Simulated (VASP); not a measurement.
Runs of VASP 6.6.1 on GaSb. The structure is that of space group I-4m2 (No. 119), or close to it. The cells are those of the table. 

| cell | gap on the mesh (eV) | pressure (GPa) |
| --- | --- | --- |
| a = 3.938 Å, angles 99.1, 99.1, 133.2°, 2 atoms | none | 8.1 |
| a = 4.122 Å, angles 96.2, 96.2, 141.6°, 2 atoms | none | 8.9 |
| a = 4.026 Å, angles 97.8, 97.8, 136.6°, 2 atoms | none | 5.3 |
| a = 3.949 Å, angles 99.3, 99.3, 132.5°, 2 atoms | none | 6.8 |
| a = 4.017 Å, angles 97.6, 97.6, 137.3°, 2 atoms | none | 7.1 |
| a = 3.977 Å, angles 98.3, 98.3, 135.3°, 2 atoms | none | 7.1 |
| a = 4.059 Å, angles 97.0, 97.0, 139.2°, 2 atoms | none | (a) |
| a = 3.909 Å, angles 100.4, 100.4, 129.7°, 2 atoms | none | 8.1 |

Alike in all rows: task single point; level LDA; potentials or basis VASP PAW LDA potentials, release 64 (Ga_d, Sb); no spin polarisation; k mesh 16 × 16 × 16; cutoff (eV) 520; smearing gaussian 0.15 eV.

Question: Fill in the values left out.

Answer: (a) 7.3.

Caveats: spin-orbit coupling is left out, which moves the levels of the heavy elements; the cell stands under pressure (at least some runs); the stress differs along the axes, from 3 to 10 GPa (at least some runs); the stress differs along the axes, from 2 to 22 GPa (at least some runs); the stress differs along the axes, from 2 to 9 GPa (at least some runs); the stress differs along the axes, from 5 to 13 GPa (at least some runs); the stress differs along the axes, from 2 to 11 GPa (at least some runs).

A k mesh can miss the band edges, and the runs leave out spin-orbit coupling on Ga, Sb.

A gap of «none» marks levels without a gap at the run's occupations.

Timing: 8 timed runs behind this (LDA single point; inputs of 2 atoms) took 56 to 94 s of wall time each (median 80 s), on one MPI rank of Intel Xeon 6975P-C (Granite Rapids). Launch command: `mpirun -np 1 vasp_std > vasp.out`. The hosts were shared, so the times are rough.
